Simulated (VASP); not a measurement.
# AlSi62 (a cell with a defect) in VASP: single point with PBE

Aim: the single point of AlSi62 (a cell with a defect) with PBE.

Program: VASP 6.6.1. These are calculated values, not measurements. Logs are shortened: lines on timing, memory, paths and dates and some standing lists are left out, and cuts for length are marked.

### 1 The cell of the first run

The cell holds a defect, 63 atoms: a = 10.860 Å, b = 10.860 Å, c = 10.860 Å, α = 90.00°, β = 90.00°, γ = 90.00°.

### 2 Single point, PBE, collinear spin

File INCAR:

```
SYSTEM = AlSi62
PREC = Accurate
ENCUT = 520
EDIFF = 1E-6
ISMEAR = 0
SIGMA = 0.05
LREAL = Auto
LASPH = .True.
NELM = 150
ALGO = Normal
ISIF = 2
LWAVE = .False.
LCHARG = .False.
ISPIN = 2
MAGMOM = 0 0 0 0 0 0 0 0 0 0 0 0 0 0 0 0 0 0 0 0 0 0 0 0 0 0 0 0 0 0 0 0 0 0 0 0 0 0 0 0 0 0 0 0 0 0 0 0 0 0 0 0 0 0 0 0 0 0 0 0 0 0 1
LORBIT = 11
GGA = PE
NELECT = 253.0
NBANDS = 166
```

File KPOINTS:

```
Automatic mesh
0
Gamma
  1 1 1
  0 0 0
```

File POSCAR:

```
AlSi62
1.0
   10.8600000000      0.0000000000      0.0000000000
    0.0000000000     10.8600000000      0.0000000000
    0.0000000000      0.0000000000     10.8600000000
Si Al
62 1
Direct
    0.4927391959     -0.0101424491      0.0101424491
    0.6211599953      0.1190828877      0.1288400047
    0.7473828082      0.2451977865      0.0026171918
    0.8745975661      0.3720852079      0.1251055497
    0.7398575509     -0.0101424491      0.2572608041
    0.8722754218      0.1222754218      0.3753898774
   -0.0048022135     -0.0026171918      0.0026171918
    0.1220852079      0.1245975661      0.1251055497
    0.2480485361      0.2483186318     -0.0008762763
    0.3733829239      0.3731553601      0.1242959139
    0.4995154461      0.4973893760      0.0000269033
    0.6077617591      0.6204521720      0.1422382409
    0.7398575509      0.7427391959      0.0101424491
    0.8690828877      0.8711599953      0.1288400047
    0.2473893760     -0.0000269033      0.2504845539
    0.3743472640      0.1239972731      0.3756527360
    0.4990268219      0.2493409931      0.2509731781
    0.6257040861      0.3731553601      0.3766170761
    0.7499730967      0.4973893760      0.2504845539
    0.8739972731      0.6243472640      0.3756527360
    0.4995154461     -0.0000269033      0.5026106240
    0.6248944503      0.1245975661      0.6279147921
    0.7508762763      0.2483186318      0.5019514639
    0.8777505726      0.3756825420      0.6243174580
    0.7473828082     -0.0026171918      0.7548022135
    0.8738184863      0.1238184863      0.8761815137
   -0.0016813682      0.4980485361     -0.0008762763
    0.1231553601      0.6233829239      0.1242959139
    0.2473893760      0.7495154461      0.0000269033
    0.3704521720      0.8577617591      0.1422382409
    0.0006959971      0.2506959971      0.2516345911
    0.1330502177      0.3830502177      0.3697786991
    0.2650526866      0.5150526866      0.2475281421
    0.6077617591      0.8577617591      0.3795478280
   -0.0016813682      0.0008762763      0.5019514639
    0.1256825420      0.1277505726      0.6243174580
    0.2519164207      0.2538655467      0.4980835793
    0.3802213009      0.3830502177      0.6169497823
    0.5024718579      0.5150526866      0.4849473134
    0.6257040861      0.6233829239      0.6268446399
    0.7499730967      0.7495154461      0.5026106240
    0.8745975661      0.8748944503      0.6279147921
    0.2480485361      0.0008762763      0.7516813682
    0.3746101226      0.1222754218      0.8777245782
    0.4983654089      0.2506959971      0.7493040029
    0.6248944503      0.3720852079      0.8754024339
    0.7508762763      0.4980485361      0.7516813682
    0.8722754218      0.6246101226      0.8777245782
   -0.0006590069      0.7490268219      0.2509731781
    0.1231553601      0.8757040861      0.3766170761
    0.0038655467      0.5019164207      0.4980835793
    0.1330502177      0.6302213009      0.6169497823
    0.2650526866      0.7524718579      0.4849473134
    0.3733829239      0.8757040861      0.6268446399
   -0.0005487638      0.2494512362      0.7505487638
    0.1256825420      0.3756825420      0.8722494274
    0.2519164207      0.5019164207      0.7461344533
    0.3743472640      0.6243472640      0.8760027269
    0.4990268219      0.7490268219      0.7506590069
    0.6211599953      0.8711599953      0.8809171123
    0.0006959971      0.7483654089      0.7493040029
    0.1220852079      0.8748944503      0.8754024339
    0.4363342737      0.6863342737      0.3136657263
```

Potentials or basis: VASP PAW PBE potentials, release 64 (Si, Al).

Started as:

```console
$ cat potpaw_PBE.64/Si/POTCAR potpaw_PBE.64/Al/POTCAR > POTCAR
$ mpirun -np 1 vasp_gam > vasp.out
```

OUTCAR:

```text
SYSTEM = AlSi62
   PREC = Accurate
   ENCUT = 520
   EDIFF = 1E-6
   ISMEAR = 0
   LREAL = Auto
   LASPH = .True.
   NELM = 150
   ISIF = 2
   ISPIN = 2
   LORBIT = 11
   GGA = PE
   NELECT = 253.0

 ion  position               nearest neighbor table
   1  0.493  0.990  0.010-   2 2.36  60 2.36  44 2.40  30 2.42
   2  0.621  0.119  0.129-  17 2.35   5 2.36   1 2.36   3 2.37
   3  0.747  0.245  0.003-  26 2.35   4 2.36  46 2.36   2 2.37
   4  0.875  0.372  0.125-  31 2.35  19 2.35  27 2.36   3 2.36
   5  0.740  0.990  0.257-   2 2.36  14 2.36   6 2.40  34 2.42
   6  0.872  0.122  0.375-  23 2.35  35 2.35  31 2.39   5 2.40
[... 54 lines left out ...]
  61  0.001  0.748  0.749-  42 2.35  62 2.35  48 2.39  52 2.40
  62  0.122  0.875  0.875-  61 2.35  29 2.35  43 2.36   7 2.36
  63  0.436  0.686  0.314-  33 2.73  39 2.73  53 2.73  34 2.73  30 2.73  12 2.73

  LATTYP: Found a simple cubic cell.
 ALAT       =    10.8600000000

  Lattice vectors:

 A1 = (  10.8600000000,   0.0000000000,   0.0000000000)
 A2 = (   0.0000000000,  10.8600000000,   0.0000000000)
 A3 = (   0.0000000000,   0.0000000000,  10.8600000000)

Analysis of symmetry for initial positions (statically):
=====================================================================
 Subroutine PRICEL returns:
 Original cell was already a primitive cell.

 Routine SETGRP: Setting up the symmetry group for a
 simple cubic supercell.

 Subroutine GETGRP returns: Found  6 space group operations
 (whereof  2 operations were pure point group operations)
 out of a pool of 48 trial point group operations.

The static configuration has the point symmetry C_1h.
 The point group associated with its full space group is C_3v.

Analysis of symmetry for dynamics (positions and initial velocities):
=====================================================================
 Subroutine PRICEL returns:
 Original cell was already a primitive cell.

 Routine SETGRP: Setting up the symmetry group for a
 simple cubic supercell.

 Subroutine GETGRP returns: Found  6 space group operations
 (whereof  2 operations were pure point group operations)
 out of a pool of 48 trial point group operations.

The dynamic configuration has the point symmetry C_1h.
 The point group associated with its full space group is C_3v.

Analysis of structural, dynamic, and magnetic symmetry:
=====================================================================
 Subroutine PRICEL returns:
 Original cell was already a primitive cell.

 Routine SETGRP: Setting up the symmetry group for a
 simple cubic supercell.

 Subroutine GETGRP returns: Found  6 space group operations
 (whereof  2 operations were pure point group operations)
 out of a pool of 48 trial point group operations.

The overall configuration has the point symmetry C_1h.
 The point group associated with its full space group is C_3v.

 Subroutine INISYM returns: Found  6 space group operations
 (whereof  2 operations are pure point group operations),
 and found     1 'primitive' translations

----------------------------------------------------------------------------------------

                                     Primitive cell

  volume of cell :    1280.8241

  direct lattice vectors                    reciprocal lattice vectors
    10.860000000  0.000000000  0.000000000     0.092081031  0.000000000  0.000000000
     0.000000000 10.860000000  0.000000000     0.000000000  0.092081031  0.000000000
     0.000000000  0.000000000 10.860000000     0.000000000  0.000000000  0.092081031

  length of vectors
    10.860000000 10.860000000 10.860000000     0.092081031  0.092081031  0.092081031

  position of ions in fractional coordinates (direct lattice)
     0.492739196  0.989857551  0.010142449
     0.621159995  0.119082888  0.128840005
     0.747382808  0.245197787  0.002617192
     0.874597566  0.372085208  0.125105550
     0.739857551  0.989857551  0.257260804
     0.872275422  0.122275422  0.375389877
[... 168 lines left out ...]
   LASPH  =      T    aspherical Exc in radial PAW
   ENCUT  =  520.0 eV  38.22 Ry    6.18 a.u.  20.19 20.19 20.19*2*pi/ulx,y,z
   NELM   =    150;   NELMIN=  2; NELMDL= -5     # of ELM steps
   EDIFF  = 0.1E-05   stopping-criterion for ELM
   LREAL  =      T    real-space projection
   EDIFFG = 0.1E-04   stopping-criterion for IOM
   NSW    =      0    number of steps for IOM
   IBRION =     -1    ionic relax: 0-MD 1-quasi-New 2-CG
   NFREE  =      0    steps in history (QN), initial steepest desc. (CG)
   ISIF   =      2    stress and relaxation
   ISYM   =      2    0-nonsym 1-usesym 2-fastsym
   POTIM  = 0.5000    time-step for ionic-motion
   TEBEG  =    0.0;   TEEND  =   0.0 temperature during run
   PSTRESS=    0.0 pullay stress
   NELECT =     253.0000    total number of electrons
   NUPDOWN=      -1.0000    fix difference up-down
   EMIN   =  10.00;   EMAX   =-10.00  energy-range for DOS
   EFERMI =   0.00;   METHOD = LEGACY
   ISMEAR =     0;   SIGMA  =   0.05  broadening in eV -4-tet -1-fermi 0-gaus
   EFERMI_NEDOS =   21; number of points for ismear=-14 and -15
   IALGO  =     38    algorithm
   IMIX   =      4    mixing-type and parameters
     AMIX     =   0.40;   BMIX     =  1.00
     AMIX_MAG =   1.60;   BMIX_MAG =  1.00
  volume/ion in A,a.u.               =      20.33       137.20
  Fermi-wavevector in a.u.,A,eV,Ry     =   0.953422  1.801706 12.367880  0.909014
  Thomas-Fermi vector in A             =   2.082076
   LORBIT       =     11    0 simple, 1 ext, 2 COOP (PROOUT), +10 PAW based schemes
   GGA     = PE    functional components
   LHFCALC =     F    Hartree Fock is set to
   AEXX    =    0.0000 exact exchange contribution
   IVDW    =     0    specifies the selected vdW correction
   LEPSILON=     F    determine dielectric tensor
   LRPA    =     F    only Hartree local field effects (RPA)
 spin polarized calculation
 Gauss-broadening in eV      SIGMA  =   0.05
  energy-cutoff  :      520.00
  volume of cell :     1280.82
 maximum number of plane-waves:     17229
 NGX is ok and might be reduce to    84

 number of electron     252.9999996 magnetization       0.9004037

 Free energy of the ion-electron system (eV)
  ---------------------------------------------------
  ext. energy  EPLUGINS =         0.00000000
  ---------------------------------------------------
  free energy    TOTEN  =      -318.68400484 eV

  energy without entropy =     -318.65170819  energy(sigma->0) =     -318.66785651

 E-fermi :   6.2369     XC(G=0):  -9.3731

 val. band max:        6.2346887892   @ k =   0.0000   0.0000   0.0000
 cond. band min:       6.3781417342   @ k =   0.0000   0.0000   0.0000
 fundamental gap:      0.1434529451
 Fermi energy:         6.2369004619

 spin component 1

 k-point     1 :       0.0000    0.0000    0.0000
  band No.  band energies     occupation
      1      -6.1948      1.00000
      2      -5.1486      1.00000
      3      -5.1486      1.00000
      4      -5.1410      1.00000
      5      -5.1410      1.00000
      6      -5.0707      1.00000
[... 130 lines left out ...]
    137       6.8849      0.00000
    138       6.8849      0.00000
 Fermi energy:         6.2369004619

 spin component 2

 k-point     1 :       0.0000    0.0000    0.0000
  band No.  band energies     occupation
      1      -6.1838      1.00000
      2      -5.1377      1.00000
      3      -5.1377      1.00000
      4      -5.1282      1.00000
      5      -5.1282      1.00000
      6      -5.0644      1.00000
[... 130 lines left out ...]
    137       6.8943      0.00000
    138       6.8943      0.00000
 [bands above 138 left out]

------------------------ aborting loop because EDIFF is reached ----------------------------------------

  FORCE on cell =-STRESS in cart. coord.  units (eV):
  Direction    XX          YY          ZZ          XY          YZ          ZX
  --------------------------------------------------------------------------------------
  -------------------------------------------------------------------------------------
  Total       28.8371497     28.8371497     28.8371497     -8.1152471      8.1152471      8.1152471
  in kB       36.0722671     36.0722671     36.0722671    -10.1513279     10.1513279     10.1513279
  external PRESSURE =      36.0722671 kB  Pullay stress =       0.0000000 kB

 VOLUME and BASIS-vectors are now :
 -----------------------------------------------------------------------------
  energy-cutoff  :      520.00
  volume of cell :     1280.82
      direct lattice vectors                 reciprocal lattice vectors
    10.860000000  0.000000000  0.000000000     0.092081031  0.000000000  0.000000000
     0.000000000 10.860000000  0.000000000     0.000000000  0.092081031  0.000000000
     0.000000000  0.000000000 10.860000000     0.000000000  0.000000000  0.092081031

 POSITION                                       TOTAL-FORCE (eV/Angst)
 -----------------------------------------------------------------------------------
      5.35115     10.74985      0.11015         0.007166     -0.007497      0.007497
      6.74580      1.29324      1.39920         0.006289     -0.000761     -0.006289
      8.11658      2.66285      0.02842        -0.003735     -0.008368      0.003735
      9.49813      4.04085      1.35865        -0.002089      0.006780     -0.008789
      8.03485     10.74985      2.79385        -0.007497     -0.007497     -0.007166
      9.47291      1.32791      4.07673        -0.003676     -0.003676     -0.000821
[... 55 lines left out ...]
      1.32585      9.50135      9.50687         0.006780      0.008789      0.002089
      4.73859      7.45359      3.40641        -0.000213     -0.000213      0.000213
 -----------------------------------------------------------------------------------
    total drift:                               -0.001305     -0.001305      0.001305

  FREE ENERGIE OF THE ION-ELECTRON SYSTEM (eV)
  ---------------------------------------------------
  free  energy   TOTEN  =      -318.6840048367 eV

  energy  without entropy=     -318.6517081916  energy(sigma->0) =     -318.66785651

 total charge

# of ion       s       p       d       tot
------------------------------------------
    1        0.744   0.929   0.000   1.673
    2        0.741   0.958   0.000   1.700
    3        0.740   0.959   0.000   1.699
    4        0.742   0.962   0.000   1.704
    5        0.744   0.929   0.000   1.673
    6        0.746   0.940   0.000   1.685
[... 55 lines left out ...]
   62        0.742   0.962   0.000   1.704
   63        0.379   0.323   0.000   0.702
--------------------------------------------------
tot         46.575  59.171   0.000 105.745

 magnetization (x)

# of ion       s       p       d       tot
------------------------------------------
    1       -0.000   0.001   0.000   0.001
    2        0.000   0.002   0.000   0.002
    3        0.000   0.002   0.000   0.003
    4        0.000   0.006   0.000   0.006
    5       -0.000   0.001   0.000   0.001
    6        0.000   0.004   0.000   0.004
[... 55 lines left out ...]
   62        0.000   0.006   0.000   0.006
   63       -0.002  -0.002   0.000  -0.005
--------------------------------------------------
tot          0.053   0.306   0.000   0.359
```

It took 13 min on 1 thread of Intel Xeon 8481C, shared host; peak memory 1.5 GiB.

Results:

* Free energy: -318.6840 eV
* Largest force: 0.038 eV/Å
* Net moment: 0.90 μB per cell
* Site moments: Si +0.00, +0.01, +0.03, -0.00 (each value once); Al -0.01 μB
* Valence electrons inside the program's atomic spheres: Si 1.67, 1.70, 1.69 (each value once); Al 0.70

Forces in eV/Å, atoms in the order of the input:
```
Si   0.007 -0.007  0.007
Si   0.006 -0.001 -0.006
Si  -0.004 -0.008  0.004
Si  -0.002  0.007 -0.009
Si  -0.007 -0.007 -0.007
Si  -0.004 -0.004 -0.001
Si  -0.008 -0.004  0.004
Si   0.007 -0.002 -0.009
Si  -0.007  0.004  0.007
Si   0.007  0.008 -0.014
Si  -0.008 -0.005  0.013
Si   0.027  0.000 -0.027
Si  -0.007  0.007  0.007
Si  -0.001  0.006 -0.006
Si  -0.005 -0.013  0.008
Si  -0.003  0.007  0.003
Si  -0.012 -0.009  0.012
Si   0.014  0.008 -0.007
Si  -0.013 -0.005  0.008
Si   0.007 -0.003  0.003
Si  -0.008 -0.013  0.005
Si   0.009 -0.002 -0.007
Si  -0.007  0.004  0.007
Si   0.004  0.009 -0.009
Si  -0.004 -0.004  0.008
Si  -0.001 -0.001  0.001
Si   0.004 -0.007  0.007
Si   0.008  0.007 -0.014
Si  -0.005 -0.008  0.013
Si   0.000  0.027 -0.027
Si   0.001  0.001 -0.002
Si   0.008  0.008  0.013
Si  -0.018 -0.018  0.001
Si   0.027  0.027  0.000
Si   0.004 -0.007  0.007
Si   0.009  0.004 -0.009
Si   0.001 -0.001 -0.001
Si  -0.013  0.008 -0.008
Si  -0.001 -0.018  0.018
Si   0.014  0.007 -0.008
Si  -0.013 -0.008  0.005
Si  -0.002  0.009 -0.007
Si  -0.007 -0.007 -0.004
Si   0.001 -0.004  0.004
Si   0.002  0.001 -0.001
Si   0.009  0.007  0.002
Si  -0.007 -0.007 -0.004
Si  -0.004  0.001  0.004
Si  -0.009 -0.012  0.012
Si   0.008  0.014 -0.007
Si  -0.001  0.001 -0.001
Si   0.008 -0.013 -0.008
Si  -0.018 -0.001  0.018
Si   0.007  0.014 -0.008
Si  -0.008 -0.008  0.008
Si   0.009  0.009 -0.004
Si   0.001  0.001  0.001
Si  -0.003 -0.003 -0.007
Si  -0.012 -0.012  0.009
Si   0.006  0.006  0.001
Si   0.001  0.002 -0.001
Si   0.007  0.009  0.002
Al   0.000  0.000  0.000
```

Caveat: the k points lie up to 0.58 Å⁻¹ apart; the cell carries a net charge on a neutralising background, which shifts energy and pressure; the cell is charged against a uniform background, so pressure and absolute levels hang on convention.
